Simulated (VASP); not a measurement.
Sr4TmSi:

```xyz
6
Lattice="4.6804 -4.7209 0.0000 4.6804 4.7209 0.0000 0.0000 0.0000 4.1888" Properties=species:S:1:pos:R:3 pbc="T T T"
Sr    4.6804   -2.7938    2.0944
Sr    2.8760    0.0000    0.0000
Sr    6.4849    0.0000    0.0000
Sr    4.6804    2.7938    2.0944
Tm    4.6804    0.0000    2.0944
Si    0.0000    0.0000    0.0000
```

The cell was generated, and may not be a known phase.

```yaml
Program: VASP 6.6.1
Task: relaxation of cell and atoms
Functional: PBE
Potentials_or_basis: VASP PAW PBE potentials, release 64 (Sr_sv, Tm_3, Si), 4f in core
Cutoff: 500 eV
k_mesh: 3 × 3 × 4
Occupations: gaussian, width 0.2 eV
Spin: no spin polarisation
```

At the start: pressure 13.9 GPa; volume 30.85 Å³/atom.

Task: Where does the relaxation end?

Result: Over 21 steps the energy falls by 844.4 meV/atom and the volume is 48.54 Å³/atom (+57.3 %); space group Cmmm (No. 65, to 0.1 Å) before and after.

Step by step:
| step | energy change (eV) | largest force (eV/Å) | pressure (GPa) | volume (Å³) |
| --- | --- | --- | --- | --- |
| 1 | 0.0000 | 2.7497 | 13.87 | 185.11 |
| 2 | -3.7397 | 1.2287 | 1.26 | 266.24 |
| 3 | -3.9064 | 1.1184 | -0.69 | 301.54 |
| 4 | -3.9094 | 1.1184 | -0.45 | 295.98 |
| 5 | -4.1867 | 0.8625 | -0.34 | 295.00 |
| 6 | -4.6329 | 0.4234 | 0.40 | 291.68 |
| 7 | -4.6590 | 0.4133 | 0.92 | 290.11 |
| 8 | -4.7572 | 0.3683 | -0.07 | 311.03 |
| 9 | -4.7585 | 0.3613 | -0.19 | 313.95 |
| 10 | -4.7944 | 0.3454 | -0.13 | 310.95 |
| 11 | -4.8737 | 0.3297 | 0.12 | 301.76 |
| 12 | -4.8650 | 0.4403 | 0.85 | 282.70 |
| 13 | -4.9004 | 0.3291 | 0.39 | 294.45 |
| 14 | -4.9211 | 0.3033 | 0.32 | 294.47 |
| 15 | -4.9804 | 0.2767 | 0.13 | 294.44 |
| 16 | -5.0059 | 0.2477 | -0.20 | 293.91 |
| 17 | -5.0173 | 0.2548 | -0.09 | 294.20 |
| 18 | -5.0365 | 0.2340 | -0.07 | 293.53 |
| 19 | -5.0572 | 0.1741 | 0.00 | 291.66 |
| 20 | -5.0603 | 0.1416 | 0.00 | 291.56 |
| 21 | -5.0661 | 0.0453 | -0.01 | 291.26 |

Final structure:
```cif
data_structure
_symmetry_space_group_name_H-M 'P 1'
_symmetry_Int_Tables_number 1
_cell_length_a 8.6130
_cell_length_b 8.6130
_cell_length_c 3.9330
_cell_angle_alpha 90.000
_cell_angle_beta 90.000
_cell_angle_gamma 86.617
_cell_volume 291.26
loop_
_atom_site_label
_atom_site_type_symbol
_atom_site_fract_x
_atom_site_fract_y
_atom_site_fract_z
_atom_site_occupancy
Sr1 Sr 0.79739 0.20261 0.50000 1
Sr2 Sr 0.24733 0.24733 0.00000 1
Sr3 Sr 0.75267 0.75267 0.00000 1
Sr4 Sr 0.20261 0.79739 0.50000 1
Tm1 Tm 0.50000 0.50000 0.50000 1
Si1 Si 0.00000 0.00000 0.00000 1
```

Caveat: the k points lie up to 0.40 Å⁻¹ apart in the final cell, too coarse for converged energies and pressures of a metal; the volume moved by over 15 % at a fixed basis, so the end points are rough; the relaxation stopped at a loose force limit of 0.08 eV/Å, so its end isn't a converged minimum.

Timing: the PBE cell relaxation behind this (6 atoms in its input) took 11 min on one MPI rank of AMD EPYC 9R45 (Zen 5). Launch command: `mpirun -np 1 vasp_std > vasp.out`. The host was shared with other jobs, which can slow a run.
